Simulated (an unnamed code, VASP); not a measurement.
# Bi2Se3 in VASP and in the unnamed code

INCAR

```
ALGO = Normal
EDIFF = 1E-6
ENCUT = 500
GGA = PE
GGA_COMPAT = F
ISIF = 2
ISMEAR = 0
IVDW = 12
LASPH = T
LCHARG = T
LELF = T
LREAL = F
LVHAR = T
LWAVE = F
NBANDS = 32
NELM = 120
PREC = Accurate
SIGMA = 0.1
```

Contents of KPOINTS:

```
k-points
0
Gamma
  6 6 6
```

The input POSCAR:

```
Bi2Se3
1.0
    2.0664066107      1.1930404130      9.5924512478
   -2.0664066107      1.1930404130      9.5924512478
    0.0000000000     -2.3860808258      9.5924512478
Bi Se
2 3
Direct
    0.3990000000      0.3990000000      0.3990000000
    0.6010000000      0.6010000000      0.6010000000
    0.0000000000      0.0000000000      0.0000000000
    0.2080000000      0.2080000000      0.2080000000
    0.7920000000      0.7920000000      0.7920000000
```

Input for the unnamed code:

```yaml
crystal:
  lattice:
    - [2.0664066107, 1.193040413, 9.5924512478]
    - [-2.0664066107, 1.193040413, 9.5924512478]
    - [0.0, -2.3860808258, 9.5924512478]
  atoms:
    - { symbol: Bi, position: [0.399, 0.399, 0.399] }
    - { symbol: Bi, position: [0.601, 0.601, 0.601] }
    - { symbol: Se, position: [0.0, 0.0, 0.0] }
    - { symbol: Se, position: [0.208, 0.208, 0.208] }
    - { symbol: Se, position: [0.792, 0.792, 0.792] }
basis:
  ecutwfc: 420
kpoints:
  mp_grid: { grid: [6, 6, 6] }
hamiltonian:
  xc: pbe
  dispersion: d3bj
scf:
  occupations: { method: gaussian, width: 0.1 }
output:
  forces: true
  stress: true
  eigenvalues: true
```

Alike in both runs: task single point; functional PBE; dispersion D3(BJ); k mesh 6 × 6 × 6; occupations gaussian, width 0.1 eV; no spin polarisation.

|  | VASP | unnamed code |
| --- | --- | --- |
| version | VASP 6.6.1 | unnamed code |
| potentials or method | VASP PAW PBE potentials, release 64 (Bi_d, Se) | scalar-relativistic, plane waves, PAW |
| plane-wave cutoff (eV) | 500 | 420 |
| valence electrons in the cell | 48 | 78 |

```tsv
	VASP	unnamed code	unnamed code less VASP
gap on the k mesh at the Fermi level (eV)	0.18	0.18	+0.002
least direct gap on the mesh (eV)	0.18	0.18	+0.002
pressure (GPa)	-1.7	-1.7	-0.02
traceless stress, the component that is largest in VASP (GPa)	-0.95	-0.96	-0.006
rms of the force components (eV/Å)	0.455	0.459	+0.0038
```

Atom by atom the forces differ by 0.004 eV/Å (rms over components). VASP's potentials hold 48 valence electrons a cell and the unnamed code's 78, so a difference there can come from the potentials and not from the codes.

Neither program's run includes spin-orbit coupling.

Run times:

|  | VASP | unnamed code |
| --- | --- | --- |
| wall time | not given | 3.7 s |
| run on | 1 core | 4 threads |
| processor | Intel Xeon 8259CL | Arm Neoverse V1 |
| launch command | `mpirun -np 1 vasp_std > vasp.out` | `dft run input.yaml --threads 4 --pin off --max-ram 9216MiB --backend cpu --events-out ev --progress --plain --runs-dir out` |

Each time is that of a single run on a shared host, so it is rough. A time includes anything else that the run computed. The unnamed code was a development build.
